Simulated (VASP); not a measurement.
**BeTe: single point with r2SCAN**

BeTe:

```
CELL_PARAMETERS angstrom
0.00000 2.71548 2.91102
2.71548 0.00000 2.91102
2.71548 2.71548 0.00000
ATOMIC_POSITIONS crystal
Be 0.00000 0.00000 0.00000
Te 0.25000 0.25000 0.25000
```

This cell differs from its parent crystal: epitaxial xy strain -4.0%.

| Item | Value |
| --- | --- |
| Program | VASP 6.6.1 |
| Task | single point |
| Functional | r2SCAN |
| Potentials or basis | VASP PAW PBE potentials, release 64 (Be, Te) |
| Cutoff | 520 eV |
| k mesh | 8 × 8 × 8 |
| Occupations | gaussian, width 0.01 eV |
| Spin | no spin polarisation |
| Dipole correction | no |
| Further INCAR settings | ALGO = Normal; EDIFF = 1e-06; NBANDS = 11 |

```
Pressure               : 3.7 GPa
Band gap on the k mesh : 1.92 eV (least direct gap 3.81 eV)
```

Stress tensor (GPa, compression positive):
```
5.41 0.00 0.00
0.00 5.41 0.00
0.00 0.00 0.24
```

Levels at points of the mesh, in eV from the valence-band top:
```tsv
k point	band 1	band 2	band 3	band 4	band 5	band 6	band 7	band 8
(0.00, 0.00, 0.00)	-13.22	-0.46	0.00	0.00	3.81	3.81	3.95	4.64
(0.50, 0.00, 0.00)	-11.66	-6.18	-1.73	-1.05	3.28	4.85	5.09	8.37
(0.50, 0.50, 0.00)	-11.31	-5.98	-2.69	-2.69	2.47	3.19	10.61	10.61
(0.50, 0.00, 0.50)	-10.97	-5.58	-3.28	-3.14	1.92	2.60	10.24	10.65
```

Run time: 40 s on 1 thread of Intel(R) Xeon(R) 6975P-C (Granite Rapids) (shared host), peak memory 0.18 GiB.

Caveat: the cell differs from its parent crystal (epitaxial xy strain -4.0%); the stress differs along the axes, from 0 to 5 GPa; the PAW data sets were made with another functional, which shifts forces and pressure a little; spin-orbit coupling is left out, which moves the levels of the heavy elements. A k mesh can miss the band edges.
